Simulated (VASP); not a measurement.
# GaP (F-43m) in VASP: single point with LDA

Aim: the single point of GaP with LDA.

All numbers are computed with VASP 6.6.1; they aren't measurements. Logs are shortened: lines on timing, memory, paths and dates and some standing lists are left out, and cuts for length are marked.

**1. The cell of the first run**

It takes space group F-43m (No. 216, cubic). The conventional cell has a = 5.116 Å, b = 5.116 Å, c = 5.116 Å, α = 90.00°, β = 90.00°, γ = 90.00°. Ga (site symmetry -43m) has 4 P at 2.22 Å within 2.9 Å. Within 2.9 Å of P (site symmetry -43m) lie 4 Ga at 2.22 Å.

**2. Single point, LDA**

Contents of INCAR:

```
SYSTEM = GaP
  PREC = Accurate
  ENCUT = 500
  EDIFF = 1E-6
  ISMEAR = 0
  SIGMA = 0.01
  LREAL = .FALSE.
  LASPH = .TRUE.
  NELM = 120
  ALGO = Normal
  ISIF = 2
  LWAVE = .FALSE.
  LCHARG = .TRUE.
  GGA = CA
  LELF = .TRUE.
  LVHAR = .TRUE.
  NBANDS = 16
  GGA_COMPAT = .FALSE.
```

Contents of KPOINTS:

```
Automatic mesh
0
G
  8 8 8
  0 0 0
```

Contents of POSCAR:

```
GaP
1.0
    0.0000000000      2.5581497127      2.5581497127
    2.5581497127      0.0000000000      2.5581497127
    2.5581497127      2.5581497127      0.0000000000
Ga P
1 1
Direct
    0.0000000000      0.0000000000      0.0000000000
    0.7500000000      0.7500000000      0.7500000000
```

Potentials or basis: VASP PAW LDA potentials, release 64 (Ga_d, P).

On the command line:

```sh
cat potpaw_LDA.64/Ga_d/POTCAR potpaw_LDA.64/P/POTCAR > POTCAR
mpirun -np 1 vasp_std > vasp.out
```

OUTCAR:

```text
SYSTEM = GaP
   PREC = Accurate
   ENCUT = 500
   EDIFF = 1E-6
   ISMEAR = 0
   LREAL = .FALSE.
   LASPH = .TRUE.
   NELM = 120
   ISIF = 2
   GGA = CA

 ion  position               nearest neighbor table
   1  0.000  0.000  0.000-   2 2.22   2 2.22   2 2.22   2 2.22
   2  0.750  0.750  0.750-   1 2.22   1 2.22   1 2.22   1 2.22

  LATTYP: Found a face centered cubic cell.
 ALAT       =     5.1162994254

  Lattice vectors:

 A1 = (   0.0000000000,   2.5581497127,   2.5581497127)
 A2 = (   2.5581497127,   0.0000000000,   2.5581497127)
 A3 = (   2.5581497127,   2.5581497127,   0.0000000000)

Analysis of symmetry for initial positions (statically):
=====================================================================
 Subroutine PRICEL returns:
 Original cell was already a primitive cell.

 Routine SETGRP: Setting up the symmetry group for a
 face centered cubic supercell.

 Subroutine GETGRP returns: Found 24 space group operations
 (whereof 24 operations were pure point group operations)
 out of a pool of 48 trial point group operations.

The static configuration has the point symmetry T_d .

Analysis of symmetry for dynamics (positions and initial velocities):
=====================================================================
 Subroutine PRICEL returns:
 Original cell was already a primitive cell.

 Routine SETGRP: Setting up the symmetry group for a
 face centered cubic supercell.

 Subroutine GETGRP returns: Found 24 space group operations
 (whereof 24 operations were pure point group operations)
 out of a pool of 48 trial point group operations.

The dynamic configuration has the point symmetry T_d .

 Subroutine INISYM returns: Found 24 space group operations
 (whereof 24 operations are pure point group operations),
 and found     1 'primitive' translations

----------------------------------------------------------------------------------------

                                     Primitive cell

  volume of cell :      33.4817

  direct lattice vectors                    reciprocal lattice vectors
     0.000000000  2.558149713  2.558149713    -0.195453768  0.195453768  0.195453768
     2.558149713  0.000000000  2.558149713     0.195453768 -0.195453768  0.195453768
     2.558149713  2.558149713  0.000000000     0.195453768  0.195453768 -0.195453768

  length of vectors
     3.617770018  3.617770018  3.617770018     0.338535856  0.338535856  0.338535856

  position of ions in fractional coordinates (direct lattice)
     0.000000000  0.000000000  0.000000000
     0.750000000  0.750000000  0.750000000

  ion indices of the primitive-cell ions
   primitive index   ion index
                 1           1
                 2           2

----------------------------------------------------------------------------------------

 KPOINTS: Automatic mesh

Automatic generation of k-mesh.
 Grid dimensions read from file:
 generate k-points for:    8    8    8

 Generating k-lattice:

  Cartesian coordinates                     Fractional coordinates (reciprocal lattice)
    -0.024431721  0.024431721  0.024431721     0.125000000  0.000000000  0.000000000
     0.024431721 -0.024431721  0.024431721     0.000000000  0.125000000  0.000000000
     0.024431721  0.024431721 -0.024431721     0.000000000  0.000000000  0.125000000

  Length of vectors
     0.042316982  0.042316982  0.042316982

  Shift w.r.t. Gamma in fractional coordinates (k-lattice)
     0.000000000  0.000000000  0.000000000

 Subroutine IBZKPT returns following result:
 ===========================================

 Found     29 irreducible k-points:

 Following reciprocal coordinates:
            Coordinates               Weight
  0.000000  0.000000  0.000000      1.000000
  0.125000  0.000000  0.000000      8.000000
  0.250000  0.000000  0.000000      8.000000
  0.375000  0.000000  0.000000      8.000000
  0.500000  0.000000  0.000000      4.000000
  0.125000  0.125000  0.000000      6.000000
[... 16 lines left out ...]
  0.500000  0.250000  0.125000     48.000000
 -0.375000  0.250000  0.125000     24.000000
 [... further k-points ...]
   k-points           NKPTS =     29   k-points in BZ     NKDIM =     29   number of bands    NBANDS=     16
   number of dos      NEDOS =    301   number of ions     NIONS =      2
   total plane-waves  NPLWV =  21952
   dimension x,y,z NGX =    28 NGY =   28 NGZ =   28
   dimension x,y,z NGXF=    56 NGYF=   56 NGZF=   56
   ions per type =               1   1
   NGX,Y,Z   is equivalent  to a cutoff of  12.87, 12.87, 12.87 a.u.
   NGXF,Y,Z  is equivalent  to a cutoff of  25.73, 25.73, 25.73 a.u.
 SYSTEM =  GaP
   PREC   = accura    normal or accurate (medium, high low for compatibility)
   ISTART =      0    job   : 0-new  1-cont  2-samecut
   ICHARG =      2    charge: 1-file 2-atom 10-const
   ISPIN  =      1    spin polarized calculation?
   LNONCOLLINEAR =      F non collinear calculations
   LSORBIT =      F    spin-orbit coupling
   LASPH  =      T    aspherical Exc in radial PAW
   ENCUT  =  500.0 eV  36.75 Ry    6.06 a.u.   6.60  6.60  6.60*2*pi/ulx,y,z
   NELM   =    120;   NELMIN=  2; NELMDL= -5     # of ELM steps
   EDIFF  = 0.1E-05   stopping-criterion for ELM
   LREAL  =      F    real-space projection
   EDIFFG = 0.1E-04   stopping-criterion for IOM
   NSW    =      0    number of steps for IOM
   IBRION =     -1    ionic relax: 0-MD 1-quasi-New 2-CG
   NFREE  =      0    steps in history (QN), initial steepest desc. (CG)
   ISIF   =      2    stress and relaxation
   ISYM   =      2    0-nonsym 1-usesym 2-fastsym
   POTIM  = 0.5000    time-step for ionic-motion
   TEBEG  =    0.0;   TEEND  =   0.0 temperature during run
   PSTRESS=    0.0 pullay stress
   NELECT =      18.0000    total number of electrons
   NUPDOWN=      -1.0000    fix difference up-down
   EMIN   =  10.00;   EMAX   =-10.00  energy-range for DOS
   EFERMI =   0.00;   METHOD = LEGACY
   ISMEAR =     0;   SIGMA  =   0.01  broadening in eV -4-tet -1-fermi 0-gaus
   EFERMI_NEDOS =   21; number of points for ismear=-14 and -15
   IALGO  =     38    algorithm
   IMIX   =      4    mixing-type and parameters
     AMIX     =   0.40;   BMIX     =  1.00
     AMIX_MAG =   1.60;   BMIX_MAG =  1.00
  volume/ion in A,a.u.               =      16.74       112.97
  Fermi-wavevector in a.u.,A,eV,Ry     =   1.331158  2.515524 24.109285  1.771982
  Thomas-Fermi vector in A             =   2.460191
   LORBIT       =      0    0 simple, 1 ext, 2 COOP (PROOUT), +10 PAW based schemes
   GGA     = CA    functional components
   LHFCALC =     F    Hartree Fock is set to
   AEXX    =    0.0000 exact exchange contribution
   IVDW    =     0    specifies the selected vdW correction
   LEPSILON=     F    determine dielectric tensor
   LRPA    =     F    only Hartree local field effects (RPA)
 non-spin polarized calculation
 Gauss-broadening in eV      SIGMA  =   0.01
  energy-cutoff  :      500.00
  volume of cell :       33.48
 maximum number of plane-waves:       877
 NGX is ok and might be reduce to    28

 number of electron      17.9999995 magnetization

 Free energy of the ion-electron system (eV)
  ---------------------------------------------------
  ext. energy  EPLUGINS =         0.00000000
  ---------------------------------------------------
  free energy    TOTEN  =       -10.13635969 eV

  energy without entropy =      -10.13635969  energy(sigma->0) =      -10.13635969

 E-fermi :   6.8089     XC(G=0): -11.0372

 val. band max:        6.6793084299   @ k =   0.0000   0.0000   0.0000
 cond. band min:       7.7339347158   @ k =   0.5000   0.5000   0.0000
 fundamental gap:      1.0546262860
 Fermi energy:         6.8088967456

 k-point     1 :       0.0000    0.0000    0.0000
  band No.  band energies     occupation
      1      -8.5117      2.00000
      2      -8.5117      2.00000
      3      -8.5117      2.00000
      4      -8.3416      2.00000
      5      -8.3416      2.00000
      6      -7.4309      2.00000
[... 8 lines left out ...]
     15      16.7180      0.00000
     16      16.7180      0.00000

 k-point     2 :       0.1250    0.0000    0.0000
  band No.  band energies     occupation
      1      -8.5458      2.00000
      2      -8.5033      2.00000
      3      -8.5033      2.00000
      4      -8.3419      2.00000
      5      -8.3419      2.00000
      6      -7.1670      2.00000
[... 8 lines left out ...]
     15      15.9383      0.00000
     16      17.0549      0.00000

 k-point     3 :       0.2500    0.0000    0.0000
  band No.  band energies     occupation
      1      -8.6062      2.00000
      2      -8.4857      2.00000
      3      -8.4857      2.00000
      4      -8.3397      2.00000
      5      -8.3397      2.00000
      6      -6.4328      2.00000
[... 8 lines left out ...]
     15      15.7525      0.00000
     16      16.9178      0.00000

 k-point     4 :       0.3750    0.0000    0.0000
  band No.  band energies     occupation
      1      -8.6526      2.00000
      2      -8.4727      2.00000
      3      -8.4727      2.00000
      4      -8.3325      2.00000
      5      -8.3325      2.00000
      6      -5.3732      2.00000
[... 8 lines left out ...]
     15      17.2254      0.00000
     16      17.4407      0.00000

 k-point     5 :       0.5000    0.0000    0.0000
  band No.  band energies     occupation
      1      -8.6696      2.00000
      2      -8.4690      2.00000
      3      -8.4690      2.00000
      4      -8.3278      2.00000
      5      -8.3278      2.00000
      6      -4.6466      2.00000
[... 8 lines left out ...]
     15      18.9315      0.00000
     16      18.9315      0.00000

 k-point     6 :       0.1250    0.1250    0.0000
  band No.  band energies     occupation
      1      -8.5614      2.00000
      2      -8.4955      2.00000
      3      -8.4955      2.00000
      4      -8.3505      2.00000
      5      -8.3357      2.00000
      6      -7.0824      2.00000
[... 8 lines left out ...]
     15      16.9822      0.00000
     16      17.5467      0.00000

 k-point     7 :       0.2500    0.1250    0.0000
  band No.  band energies     occupation
      1      -8.6062      2.00000
      2      -8.4809      2.00000
      3      -8.4768      2.00000
      4      -8.3574      2.00000
      5      -8.3302      2.00000
      6      -6.5099      2.00000
[... 8 lines left out ...]
     15      16.9517      0.00000
     16      18.4635      0.00000

 k-point     8 :       0.3750    0.1250    0.0000
  band No.  band energies     occupation
      1      -8.6466      2.00000
      2      -8.4698      2.00000
      3      -8.4617      2.00000
      4      -8.3540      2.00000
      5      -8.3250      2.00000
      6      -5.5452      2.00000
[... 8 lines left out ...]
     15      18.0153      0.00000
     16      18.2360      0.00000

 k-point     9 :       0.5000    0.1250    0.0000
  band No.  band energies     occupation
      1      -8.6675      2.00000
      2      -8.4655      2.00000
      3      -8.4568      2.00000
      4      -8.3420      2.00000
      5      -8.3256      2.00000
      6      -4.5696      2.00000
[... 8 lines left out ...]
     15      18.9412      0.00000
     16      19.7524      0.00000
[... 172 lines left out ...]
 k-point    19 :       0.5000    0.3750    0.0000
  band No.  band energies     occupation
      1      -8.6994      2.00000
      2      -8.4182      2.00000
      3      -8.4031      2.00000
      4      -8.3980      2.00000
      5      -8.3076      2.00000
      6      -3.8124      2.00000
[... 8 lines left out ...]
     15      19.3382      0.00000
     16      21.2581      0.00000

 k-point    20 :      -0.3750    0.3750    0.0000
  band No.  band energies     occupation
      1      -8.6871      2.00000
      2      -8.4339      2.00000
      3      -8.4102      2.00000
      4      -8.3819      2.00000
      5      -8.3198      2.00000
      6      -3.4758      2.00000
[... 8 lines left out ...]
     15      17.4373      0.00000
     16      22.9976      0.00000

 k-point    21 :       0.5000    0.5000    0.0000
  band No.  band energies     occupation
      1      -8.7113      2.00000
      2      -8.4188      2.00000
      3      -8.3940      2.00000
      4      -8.3940      2.00000
      5      -8.3014      2.00000
      6      -3.4675      2.00000
[... 8 lines left out ...]
     15      19.5511      0.00000
     16      20.5257      0.00000

 k-point    22 :       0.3750    0.2500    0.1250
  band No.  band energies     occupation
      1      -8.6390      2.00000
      2      -8.4653      2.00000
      3      -8.4575      2.00000
      4      -8.3653      2.00000
      5      -8.3253      2.00000
      6      -5.8186      2.00000
[... 8 lines left out ...]
     15      18.5791      0.00000
     16      20.1642      0.00000

 k-point    23 :       0.5000    0.2500    0.1250
  band No.  band energies     occupation
      1      -8.6620      2.00000
      2      -8.4597      2.00000
      3      -8.4414      2.00000
      4      -8.3612      2.00000
      5      -8.3257      2.00000
      6      -4.8100      2.00000
[... 8 lines left out ...]
     15      19.0985      0.00000
     16      20.2790      0.00000

 k-point    24 :      -0.3750    0.2500    0.1250
  band No.  band energies     occupation
      1      -8.6704      2.00000
      2      -8.4592      2.00000
      3      -8.4359      2.00000
      4      -8.3539      2.00000
      5      -8.3287      2.00000
      6      -4.1249      2.00000
[... 8 lines left out ...]
     15      19.1821      0.00000
     16      20.2403      0.00000

 [... further k-points ...]

------------------------ aborting loop because EDIFF is reached ----------------------------------------

  FORCE on cell =-STRESS in cart. coord.  units (eV):
  Direction    XX          YY          ZZ          XY          YZ          ZX
  --------------------------------------------------------------------------------------
  -------------------------------------------------------------------------------------
  Total        4.1975232      4.1975232      4.1975232     -0.0000000     -0.0000000     -0.0000000
  in kB      200.8610936    200.8610936    200.8610936     -0.0000000     -0.0000000     -0.0000000
  external PRESSURE =     200.8610936 kB  Pullay stress =       0.0000000 kB

 VOLUME and BASIS-vectors are now :
 -----------------------------------------------------------------------------
  energy-cutoff  :      500.00
  volume of cell :       33.48
      direct lattice vectors                 reciprocal lattice vectors
     0.000000000  2.558149713  2.558149713    -0.195453768  0.195453768  0.195453768
     2.558149713  0.000000000  2.558149713     0.195453768 -0.195453768  0.195453768
     2.558149713  2.558149713  0.000000000     0.195453768  0.195453768 -0.195453768

 POSITION                                       TOTAL-FORCE (eV/Angst)
 -----------------------------------------------------------------------------------
      0.00000      0.00000      0.00000        -0.000000     -0.000000     -0.000000
      3.83722      3.83722      3.83722         0.000000      0.000000      0.000000
 -----------------------------------------------------------------------------------
    total drift:                               -0.000001     -0.000001     -0.000001

  FREE ENERGIE OF THE ION-ELECTRON SYSTEM (eV)
  ---------------------------------------------------
  free  energy   TOTEN  =       -10.1363596868 eV

  energy  without entropy=      -10.1363596868  energy(sigma->0) =      -10.13635969
```

Wall time 8.4 s (1 thread of Intel Xeon 8481C, shared host); peak memory 0.15 GiB.

What came out:

* Free energy: -10.1364 eV
* Pressure: 20.1 GPa
* Band gap on the k mesh: 1.05 eV (least direct gap 3.26 eV)

Levels at points of the mesh, in eV from the valence-band top:
```
           k point  band 6  band 7  band 8  band 9  band 10  band 11  band 12  band 13
(0.00, 0.00, 0.00)  -14.11    0.00    0.00    0.00     3.26     3.68     3.68     3.68
(0.50, 0.00, 0.00)  -11.33   -7.95   -1.44   -1.44     2.10     4.52     4.52     8.30
(0.50, 0.50, 0.00)  -10.15   -7.84   -3.45   -3.45     1.05     1.40    11.87    11.87
```

Caveat: the cell stands under pressure.
